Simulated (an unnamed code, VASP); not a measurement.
## Na: VASP beside the unnamed code

```
Na
1.0
     3.69010    0.00000    0.00000
    -1.84505    3.19572    0.00000
     0.00000    0.00000    6.02837
Na
2
Direct
  0.33333 0.66667 0.25000
  0.66667 0.33333 0.75000
```

Change from the starting cell: volume scaled by 0.94.

Alike in both runs: task single point; functional PBE; k mesh 13 × 13 × 7; occupations fermi-dirac, width 0.05 eV; no spin polarisation.

|  | VASP | unnamed code |
| --- | --- | --- |
| version | VASP 6.6.1 | unnamed code |
| potentials or method | VASP PAW PBE potentials, release 64 (Na_pv), cutoff 520 eV | all-electron LAPW, scalar-relativistic |

|  | VASP | unnamed code | unnamed code less VASP |
| --- | --- | --- | --- |
| pressure (GPa) | 0.3 | 0.4 | +0.01 |
| traceless stress, the component that is largest in VASP (GPa) | 0.09 | 0.09 | 0.000 |

The unnamed code ran all-electron here, and VASP with PAW potentials.

How long it took:

|  | VASP | unnamed code |
| --- | --- | --- |
| wall time | not given | 4.5 s |
| run on | 1 core | 1 thread |
| processor | virtual AMD Turin | Intel Xeon 6975P-C (Granite Rapids) |
| launch command | `mpirun -np 1 vasp_std > vasp.out` | `dft run input.yaml --threads 1 --pin off --max-ram 3072MiB --backend cpu --events-out ev --progress --plain --runs-dir out` |

Each run was timed once on a shared host, so it is rough. A run may also have computed things that aren't shown. The unnamed code was a development build. These times show the scale of the cost.
